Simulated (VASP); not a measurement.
The system is Mg7Se.

```
Mg Se
1.0
     0.00000    4.41996    4.41996
     4.41996    0.00000    4.41996
     4.41996    4.41996    0.00000
Mg Se
7 1
Direct
  0.87617 0.87617 0.87617
  0.87617 0.87617 0.37148
  0.87617 0.37148 0.87617
  0.37148 0.87617 0.87617
  0.50000 0.50000 0.50000
  0.00000 0.00000 0.00000
  0.75000 0.75000 0.75000
  0.25000 0.25000 0.25000
```

The cell was generated, and may not be a known phase.

| Item | Value |
| --- | --- |
| Program | VASP 6.6.1 |
| Task | relaxation of cell and atoms |
| Functional | PBE |
| Potentials or basis | VASP PAW PBE potentials, release 64 (Mg, Se) |
| Cutoff | 600 eV |
| k mesh | 3 × 3 × 3 |
| Occupations | gaussian, width 0.2 eV |
| Spin | no spin polarisation |

At the start: pressure 33.9 GPa; volume 21.59 Å³/atom.

Task: How do energy, volume and symmetry change on relaxing?

Result: Over 8 steps the energy falls by 2074.2 meV/atom and the volume is 73.48 Å³/atom (+240.4 %); space group F-43m (No. 216, to 0.1 Å) before and after.

Step by step:
```tsv
step	energy change (eV)	largest force (eV/Å)	pressure (GPa)	volume (Å³)
1	0.0000	1.0105	33.89	172.70
2	-13.6188	0.5069	6.01	313.81
3	-15.6158	0.6080	2.29	398.84
4	-16.4575	0.4609	-0.11	612.35
5	-16.4744	0.4847	-0.02	590.13
6	-16.4783	0.4985	0.04	577.18
7	-16.5305	0.3675	0.00	580.05
8	-16.5932	0.0378	-0.07	587.80
```

Final structure:
```
CELL_PARAMETERS angstrom
0.00000 6.64866 6.64866
6.64866 0.00000 6.64866
6.64866 6.64866 0.00000
ATOMIC_POSITIONS crystal
Mg 0.87466 0.87466 0.87466
Mg 0.87466 0.87466 0.37601
Mg 0.87466 0.37601 0.87466
Mg 0.37601 0.87466 0.87466
Mg 0.50000 0.50000 0.50000
Mg 0.00000 0.00000 0.00000
Mg 0.75000 0.75000 0.75000
Se 0.25000 0.25000 0.25000
```

Caveat: the volume moved by over 15 % at a fixed basis, so the end points are rough; the relaxation stopped at a loose force limit of 0.08 eV/Å, so its end isn't a converged minimum.

Run time: the PBE cell relaxation behind this (8 atoms in its input) needed 7.5 min (wall time) on one MPI rank of Intel Xeon 8481C. The command was `mpirun -np 1 vasp_std > vasp.out`. The host was shared, so the time is rough.
